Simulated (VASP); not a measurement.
# BAs (rs.p) in VASP: notebook

Runs on BAs (rs.p). Level: r2SCAN. Tasks: single point.

Everything below comes from runs of VASP 6.6.1. Logs are shortened: lines on timing, memory, paths and dates and some standing lists are left out, and cuts for length are marked.

### 1 The cell of the first run

The cell holds a repeated cell, 12 atoms: a = 3.382 Å, b = 3.382 Å, c = 16.567 Å, α = 90.00°, β = 90.00°, γ = 120.00°.

### 2 Single point, r2SCAN

File POSCAR:

```
BAs
1.0
    3.3817223660      0.0000000289      0.0000000000
   -1.6908612080      2.9286574630      0.0000000000
    0.0000000000      0.0000000000     16.5669889588
B As
6 6
Direct
    0.0000000000      0.0000000000     -0.0000000051
    0.3333333333      0.6666666667      0.1666666616
    0.6666666667      0.3333333333      0.3333333283
    0.0000000000      0.0000000000      0.4999999950
    0.3333333333      0.6666666667      0.6666666616
    0.6666666667      0.3333333333      0.8333333283
    0.0000000000      0.0000000000      0.1249999975
    0.3333333333      0.6666666667      0.2916666641
    0.6666666667      0.3333333333      0.4583333308
    0.0000000000      0.0000000000      0.6249999975
    0.3333333333      0.6666666667      0.7916666641
    0.6666666667      0.3333333333      0.9583333308
```

File INCAR.step1:

```
SYSTEM = BAs
  ALGO = Normal
  EDIFF = 1E-5
  ENCUT = 460
  GGA = PE
  GGA_COMPAT = .FALSE.
  ISMEAR = 0
  LASPH = .TRUE.
  LCHARG = .FALSE.
  LREAL = .FALSE.
  LWAVE = .TRUE.
  NBANDS = 36
  NELM = 120
  PREC = Accurate
  SIGMA = 0.03
```

File INCAR.step2:

```
SYSTEM = BAs
  ALGO = Normal
  EDIFF = 1E-6
  ENCUT = 460
  GGA_COMPAT = .FALSE.
  ISIF = 2
  ISMEAR = 0
  ISTART = 1
  LASPH = .TRUE.
  LCHARG = .FALSE.
  LMIXTAU = .TRUE.
  LREAL = .FALSE.
  LWAVE = .FALSE.
  METAGGA = R2SCAN
  NBANDS = 36
  NELM = 120
  PREC = Accurate
  SIGMA = 0.03
```

File KPOINTS:

```
k-points
0
G
  9 9 2
  0 0 0
```

Potentials or basis: VASP PAW PBE potentials, release 64 (B, As).

On the command line:

```sh
cat potpaw_PBE.64/B/POTCAR potpaw_PBE.64/As/POTCAR > POTCAR
cp INCAR.step1 INCAR
mpirun -np 1 vasp_std > vasp.out
cp INCAR.step2 INCAR
mpirun -np 1 vasp_std > vasp.out
```

OUTCAR:

```text
SYSTEM = BAs
   EDIFF = 1E-6
   ENCUT = 460
   ISIF = 2
   ISMEAR = 0
   ISTART = 1
   LASPH = .TRUE.
   LREAL = .FALSE.
   METAGGA = R2SCAN
   NELM = 120
   PREC = Accurate

 ion  position               nearest neighbor table
   1  0.000  0.000  1.000-  12 2.07  12 2.07  12 2.07   7 2.07
   2  0.333  0.667  0.167-   7 2.07   7 2.07   7 2.07   8 2.07
   3  0.667  0.333  0.333-   8 2.07   8 2.07   8 2.07   9 2.07
   4  0.000  0.000  0.500-   9 2.07   9 2.07   9 2.07  10 2.07
   5  0.333  0.667  0.667-  10 2.07  10 2.07  10 2.07  11 2.07
   6  0.667  0.333  0.833-  11 2.07  11 2.07  11 2.07  12 2.07
   7  0.000  0.000  0.125-   2 2.07   2 2.07   2 2.07   1 2.07
   8  0.333  0.667  0.292-   3 2.07   3 2.07   3 2.07   2 2.07
   9  0.667  0.333  0.458-   4 2.07   4 2.07   4 2.07   3 2.07
  10  0.000  0.000  0.625-   5 2.07   5 2.07   5 2.07   4 2.07
  11  0.333  0.667  0.792-   6 2.07   6 2.07   6 2.07   5 2.07
  12  0.667  0.333  0.958-   1 2.07   1 2.07   1 2.07   6 2.07

  LATTYP: Found a hexagonal cell.
 ALAT       =     3.3817223660
 C/A-ratio  =     4.8989796221

  Lattice vectors:

 A1 = (   3.3817223660,   0.0000000289,   0.0000000000)
 A2 = (  -1.6908612080,   2.9286574630,   0.0000000000)
 A3 = (   0.0000000000,   0.0000000000,  16.5669889588)

Analysis of symmetry for initial positions (statically):
=====================================================================
 Subroutine PRICEL returns following result:

  LATTYP: Found a face centered cubic cell.
 ALAT       =     4.7824777235

  Lattice vectors:

 A1 = (   1.6908611912,  -0.9762191446,   2.7611648270)
 A2 = (  -0.0000000168,   1.9524383184,   2.7611648270)
 A3 = (  -1.6908611743,  -0.9762191738,   2.7611648270)

   6 primitive cells build up your supercell.

 Routine SETGRP: Setting up the symmetry group for a
 hexagonal supercell.

 Subroutine GETGRP returns: Found  6 space group operations
 (whereof  6 operations were pure point group operations)
 out of a pool of 24 trial point group operations.

The static configuration has the point symmetry C_3v.

[... 124 lines left out ...]
   NSW    =      0    number of steps for IOM
   IBRION =     -1    ionic relax: 0-MD 1-quasi-New 2-CG
   NFREE  =      0    steps in history (QN), initial steepest desc. (CG)
   ISIF   =      2    stress and relaxation
   ISYM   =      2    0-nonsym 1-usesym 2-fastsym
   POTIM  = 0.5000    time-step for ionic-motion
   TEBEG  =    0.0;   TEEND  =   0.0 temperature during run
   PSTRESS=    0.0 pullay stress
   NELECT =      48.0000    total number of electrons
   NUPDOWN=      -1.0000    fix difference up-down
   EMIN   =  10.00;   EMAX   =-10.00  energy-range for DOS
   EFERMI =   0.00;   METHOD = LEGACY
   ISMEAR =     0;   SIGMA  =   0.03  broadening in eV -4-tet -1-fermi 0-gaus
   EFERMI_NEDOS =   21; number of points for ismear=-14 and -15
   IALGO  =     38    algorithm
   IMIX   =      4    mixing-type and parameters
     AMIX     =   0.40;   BMIX     =  1.00
     AMIX_MAG =   1.60;   BMIX_MAG =  1.00
  volume/ion in A,a.u.               =      13.67        92.27
  Fermi-wavevector in a.u.,A,eV,Ry     =   1.086772  2.053702 16.069486  1.181074
  Thomas-Fermi vector in A             =   2.222917
   LORBIT       =      0    0 simple, 1 ext, 2 COOP (PROOUT), +10 PAW based schemes
   METAGGA = R2SCAN    functional components
   LHFCALC =     F    Hartree Fock is set to
   AEXX    =    0.0000 exact exchange contribution
   IVDW    =     0    specifies the selected vdW correction
   LEPSILON=     F    determine dielectric tensor
   LRPA    =     F    only Hartree local field effects (RPA)
 non-spin polarized calculation
 Gauss-broadening in eV      SIGMA  =   0.03
  energy-cutoff  :      460.00
  volume of cell :      164.08
 maximum number of plane-waves:      3704
 NGX is ok and might be reduce to    24
   NGX = 11   NGY = 11   NGZ = 57

 number of electron      47.9999990 magnetization

 Free energy of the ion-electron system (eV)
  ---------------------------------------------------
  ext. energy  EPLUGINS =         0.00000000
  ---------------------------------------------------
  free energy    TOTEN  =      -133.52821253 eV

  energy without entropy =     -133.52821253  energy(sigma->0) =     -133.52821253

 E-fermi :   6.1610     XC(G=0): -11.1177

 val. band max:        5.9857311295   @ k =   0.0000   0.0000   0.0000
 cond. band min:       7.4664506119   @ k =   0.3333  -0.0000   0.5000
 fundamental gap:      1.4807194824
 Fermi energy:         6.1610281104

 k-point     1 :       0.0000    0.0000    0.0000
  band No.  band energies     occupation
      1     -10.1402      2.00000
      2      -9.6659      2.00000
      3      -9.6659      2.00000
      4      -8.3393      2.00000
      5      -8.3393      2.00000
      6      -7.1293      2.00000
[... 925 lines left out ...]
     35      13.1380      0.00000
     36      13.1380      0.00000

------------------------ aborting loop because EDIFF is reached ----------------------------------------

  FORCE on cell =-STRESS in cart. coord.  units (eV):
  Direction    XX          YY          ZZ          XY          YZ          ZX
  --------------------------------------------------------------------------------------
  -------------------------------------------------------------------------------------
  Total        0.3899772      0.3899772      0.3695288      0.0000000      0.0000000     -0.0000000
  in kB        3.8080239      3.8080239      3.6083505      0.0000000      0.0000000     -0.0000000
  external PRESSURE =       3.7414661 kB  Pullay stress =       0.0000000 kB

 VOLUME and BASIS-vectors are now :
 -----------------------------------------------------------------------------
  energy-cutoff  :      460.00
  volume of cell :      164.08
      direct lattice vectors                 reciprocal lattice vectors
     3.381722366  0.000000029  0.000000000     0.295707301  0.170726693  0.000000000
    -1.690861208  2.928657463  0.000000000    -0.000000003  0.341453382  0.000000000
     0.000000000  0.000000000 16.566988959     0.000000000  0.000000000  0.060360999

 POSITION                                       TOTAL-FORCE (eV/Angst)
 -----------------------------------------------------------------------------------
      0.00000      0.00000     16.56699        -0.000000      0.000000     -0.000687
     -0.00000      1.95244      2.76116        -0.000000      0.000000     -0.000687
      1.69086      0.97622      5.52233        -0.000000     -0.000000     -0.000687
      0.00000      0.00000      8.28349        -0.000000      0.000000     -0.000687
     -0.00000      1.95244     11.04466        -0.000000      0.000000     -0.000687
      1.69086      0.97622     13.80582        -0.000000      0.000000     -0.000687
      0.00000      0.00000      2.07087         0.000000     -0.000000      0.000687
     -0.00000      1.95244      4.83204         0.000000      0.000000      0.000687
      1.69086      0.97622      7.59320         0.000000     -0.000000      0.000687
      0.00000      0.00000     10.35437         0.000000     -0.000000      0.000687
     -0.00000      1.95244     13.11553         0.000000     -0.000000      0.000687
      1.69086      0.97622     15.87670         0.000000      0.000000      0.000687
 -----------------------------------------------------------------------------------
    total drift:                               -0.000001      0.000000     -0.002031

  FREE ENERGIE OF THE ION-ELECTRON SYSTEM (eV)
  ---------------------------------------------------
  free  energy   TOTEN  =      -133.5282125305 eV

  energy  without entropy=     -133.5282125305  energy(sigma->0) =     -133.52821253
```

Wall time 5.2 min (1 thread of Intel Xeon 6975P-C, shared host); peak memory 0.32 GiB.

Results:

```yaml
Free_energy: -133.5282 eV
Pressure: 0.4 GPa
Band_gap_on_the_k_mesh: 1.48 eV
```

Caveat: the PAW data sets were made with another functional, which shifts forces and pressure a little.

### 3 Single point, r2SCAN

File POSCAR:

```
BAs
1.0
    3.3817223534      0.0000000000      0.0000000000
   -1.6908612268      2.9286574884      0.0000000000
    0.0000000000      0.0000000000     16.5669889588
B As
6 6
Direct
    0.0000000000      0.0000000000      0.0000000000
    0.3333330000      0.6666670000      0.1666666768
    0.6666670000      0.3333330000      0.3333333535
    0.0000000000      0.0000000000      0.4999999697
    0.3333330000      0.6666670000      0.6666666465
    0.6666670000      0.3333330000      0.8333333232
    0.0000000000      0.0000000000      0.1250000227
    0.3333330000      0.6666670000      0.2916666389
    0.6666670000      0.3333330000      0.4583333157
    0.0000000000      0.0000000000      0.6249999924
    0.3333330000      0.6666670000      0.7916666692
    0.6666670000      0.3333330000      0.9583333459
```

File INCAR.step1:

```
SYSTEM = BAs
  PREC = Accurate
  ENCUT = 460
  ISMEAR = 0
  SIGMA = 0.03
  LREAL = .FALSE.
  LASPH = .TRUE.
  NELM = 120
  NBANDS = 36
  GGA = PE
  ALGO = Normal
  EDIFF = 1E-5
  LWAVE = .TRUE.
  LCHARG = .FALSE.
  GGA_COMPAT = .FALSE.
```

File INCAR.step2:

```
SYSTEM = BAs
  PREC = Accurate
  ENCUT = 460
  EDIFF = 1E-6
  ISMEAR = 0
  SIGMA = 0.03
  LREAL = .FALSE.
  LASPH = .TRUE.
  NELM = 120
  ALGO = Normal
  ISIF = 2
  LWAVE = .FALSE.
  LCHARG = .FALSE.
  METAGGA = R2SCAN
  LMIXTAU = .TRUE.
  NBANDS = 36
  ISTART = 1
  GGA_COMPAT = .FALSE.
```

File KPOINTS:

```
regular mesh
0
G
  9 9 2
  0 0 0
```

Potentials or basis: VASP PAW PBE potentials, release 64 (B, As).

On the command line:

```sh
cat potpaw_PBE.64/B/POTCAR potpaw_PBE.64/As/POTCAR > POTCAR
cp INCAR.step1 INCAR
mpirun -np 1 vasp_std > vasp.out
cp INCAR.step2 INCAR
mpirun -np 1 vasp_std > vasp.out
```

It took 5.7 min on 1 thread of Intel Xeon 6975P-C, shared host; peak memory 0.32 GiB.

It converged, with:

| Quantity | Value |
| --- | --- |
| Free energy | -133.5282 eV |
| Pressure | 0.4 GPa |
| Band gap on the k mesh | 1.48 eV |

Levels at points of the mesh, in eV from the valence-band top:
```csv
k point,band 21,band 22,band 23,band 24,band 25,band 26,band 27,band 28
"(0.00, 0.00, 0.00)",-0.72,0.00,0.00,0.00,2.95,3.13,3.13,3.44
"(0.00, 0.00, 0.50)",-0.23,-0.23,-0.23,-0.23,3.00,3.00,3.34,3.34
```

Caveat: the PAW data sets were made with another functional, which shifts forces and pressure a little.
